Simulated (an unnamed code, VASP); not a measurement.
Pd: VASP beside the unnamed code

File POSCAR:

```
Pd
1.0
   -1.5552217449      1.5552217449      1.5552217449
    1.5552217449     -1.5552217449      1.5552217449
    1.5552217449      1.5552217449     -1.5552217449
Pd
1
Direct
    0.0000000000      0.0000000000      0.0000000000
```

Contents of INCAR.step1:

```
SYSTEM = Pd
  PREC = Accurate
  ENCUT = 520
  ISMEAR = -1
  SIGMA = 0.05
  LREAL = .False.
  LASPH = .True.
  NELM = 150
  MAGMOM = 0 0 0.5
  LSORBIT = .True.
  GGA_COMPAT = .False.
  LMAXMIX = 4
  NBANDS = 21
  GGA = PE
  ALGO = Normal
  EDIFF = 1E-4
  LWAVE = .True.
  LCHARG = .False.
```

File INCAR.step2:

```
SYSTEM = Pd
  PREC = Accurate
  ENCUT = 520
  EDIFF = 1E-7
  ISMEAR = -1
  SIGMA = 0.05
  LREAL = .False.
  LASPH = .True.
  NELM = 150
  ALGO = Normal
  ISIF = 2
  LWAVE = .False.
  LCHARG = .False.
  MAGMOM = 0 0 0.5
  LORBIT = 11
  LSORBIT = .True.
  GGA_COMPAT = .False.
  LORBMOM = .True.
  LMAXMIX = 4
  METAGGA = R2SCAN
  LMIXTAU = .True.
  NBANDS = 21
  ISTART = 1
```

The input KPOINTS:

```
Automatic mesh
0
Gamma
  14 14 14
  0 0 0
```

Input for the unnamed code:

```yaml
crystal:
  lattice:
    - [-1.5552217449, 1.5552217449, 1.5552217449]
    - [1.5552217449, -1.5552217449, 1.5552217449]
    - [1.5552217449, 1.5552217449, -1.5552217449]
  atoms:
    - { symbol: Pd, position: [0.0, 0.0, 0.0], spin: 0.5, spin_axis: [0, 0, 1] }
hamiltonian:
  xc: r2scan
  pseudopotentials:
    kind: paw_fr
    paw:
      Pd: "pseudopotentials/Pd.paw"
basis:
  ecutwfc: 500
  fft_grid_basis: typed
kpoints:
  mp_grid: { grid: [14, 14, 14], shift: [0, 0, 0] }
magnetization:
  noncollinear: true
  spin_orbit: true
scf:
  occupations: { method: fermi_dirac, width: 0.05 }
```

Alike in both runs: task single point; functional r2SCAN; k mesh 14 × 14 × 14; occupations fermi-dirac, width 0.05 eV; non-collinear spin, spin-orbit coupling.

|  | VASP | unnamed code |
| --- | --- | --- |
| version | VASP 6.6.1 | unnamed code |
| potentials or method | VASP PAW PBE potentials, release 64 (Pd) | plane waves (500 eV) with PAW, fully relativistic with spin-orbit coupling |
| plane-wave cutoff (eV) | 520 | 500 |
| valence electrons in the cell | 10 | 18 |

```tsv
	VASP	unnamed code	unnamed code less VASP
net moment per atom (μB)	0.00	0.00	0.000
```

VASP's potentials were made for PBE, not for r2SCAN. With one functional, cell and mesh, what is left measures potentials, basis and numerics. VASP's potentials hold 10 valence electrons a cell and the unnamed code's 18, so a difference there can come from the potentials and not from the codes. The unnamed code's warnings: seeded moment not kept.

Cost of the runs:

|  | VASP | unnamed code |
| --- | --- | --- |
| wall time | not given | 169 s |
| run on | 1 core | 1 thread |
| processor | AMD EPYC 7R13 (Zen 3) | Intel Xeon Platinum 8259CL (Skylake/Cascade Lake) |
| launch command | `mpirun -np 1 vasp_ncl > vasp.out` | `dft run input.yaml --threads 1 --pin off --max-ram 3584MiB --backend cpu --events-out ev --progress --plain --runs-dir out` |

Each time is that of a single run on a shared host, so it is rough. A time includes anything else that the run computed. The unnamed code was a development build.
